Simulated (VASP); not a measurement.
## Y: single point with PBEsol

Y:

```
CELL_PARAMETERS angstrom
-1.79046 1.79046 2.72392
1.79046 -1.79046 2.72392
1.79046 1.79046 -2.72392
ATOMIC_POSITIONS crystal
Y 0.00000 0.00000 0.00000
```

- Program: VASP 6.6.1
- Task: single point
- Functional: PBEsol
- Potentials or basis: VASP PAW PBE potentials, release 64 (Y_sv)
- Cutoff: 500 eV
- k mesh: 8 × 8 × 8
- Occupations: gaussian, width 0.1 eV
- Spin: no spin polarisation
- Dipole correction: no
- Further INCAR settings: ALGO = Normal; EDIFF = 1e-06; NBANDS = 12

```yaml
Pressure: -4.4 GPa
Band_gap_on_the_k_mesh: zero (an odd number of electrons rules out a gap without spin polarisation)
```

Stress tensor (GPa, compression positive):
```
-3.63  0.00  0.00
 0.00 -3.63  0.00
 0.00  0.00 -6.06
```

Levels at points of the mesh, in eV from the Fermi level:
| k point | band 3 | band 4 | band 5 | band 6 | band 7 | band 8 |
| --- | --- | --- | --- | --- | --- | --- |
| (0.00, 0.00, 0.00) | -22.51 | -22.51 | -4.63 | 1.36 | 1.94 | 1.94 |
| (0.50, 0.00, 0.00) | -22.60 | -22.55 | -1.88 | 0.48 | 1.27 | 1.89 |
| (0.50, 0.50, 0.00) | -22.73 | -22.66 | -1.53 | -0.75 | 2.12 | 4.79 |
| (0.50, 0.50, 0.50) | -22.64 | -22.64 | -1.67 | -0.64 | 1.30 | 4.95 |

Run time: 22 s on 1 thread of Intel(R) Xeon(R) Processor (Emerald Rapids), on a shared host, peak memory 0.18 GiB.

Caveat: the cell stands under tension; the PAW data sets were made with another functional, which shifts forces and pressure a little.
